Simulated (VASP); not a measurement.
Bi: single point with PBEsol

Bi:

```
CELL_PARAMETERS angstrom
3.46929 0.00000 0.00000
-1.73464 3.00449 0.00000
0.00000 0.00000 11.56833
ATOMIC_POSITIONS crystal
Bi 0.00000 0.00000 0.00000
Bi 0.00000 0.00000 0.50000
Bi 0.33333 0.66667 0.25000
Bi 0.66667 0.33333 0.75000
```

This isn't the form of Bi at room conditions, which is rhombohedral.

* Program: VASP 6.6.1
* Task: single point
* Functional: PBEsol
* Potentials or basis: VASP PAW PBE potentials, release 64 (Bi_d)
* Cutoff: 520 eV
* k mesh: 14 × 14 × 4
* Occupations: fermi-dirac, width 0.1 eV
* Spin: no spin polarisation
* Dipole correction: no
* Further INCAR settings: ALGO = Normal; EDIFF = 1e-07; NBANDS = 38

| Property | Result |
| --- | --- |
| Pressure | -0.1 GPa |
| Band gap on the k mesh | zero (bands 30 and 31 overlap by 6.43 eV) |

Levels at points of the mesh, in eV from the Fermi level:
```tsv
k point	band 26	band 27	band 28	band 29	band 30	band 31	band 32	band 33	band 34	band 35
(0.00, 0.00, 0.00)	-1.29	-1.28	3.72	3.72	4.43	4.43	4.44	4.44	4.91	5.29
(0.50, 0.00, 0.00)	-5.06	-4.01	-3.57	-1.55	-0.79	0.52	1.53	1.69	1.71	2.51
(0.00, 0.00, 0.50)	-4.20	2.30	2.30	3.92	3.92	3.92	3.92	5.02	5.02	5.02
(0.50, 0.00, 0.50)	-4.95	-4.26	-4.26	-0.44	-0.44	0.83	0.83	1.11	1.11	2.85
```

Run time: 6.3 min on 1 thread of Intel(R) Xeon(R) 6975P-C (Granite Rapids), on a shared host, peak memory 0.39 GiB.

Caveat: the PAW data sets were made with another functional, which shifts forces and pressure a little; spin-orbit coupling is left out, which moves the levels of the heavy elements.
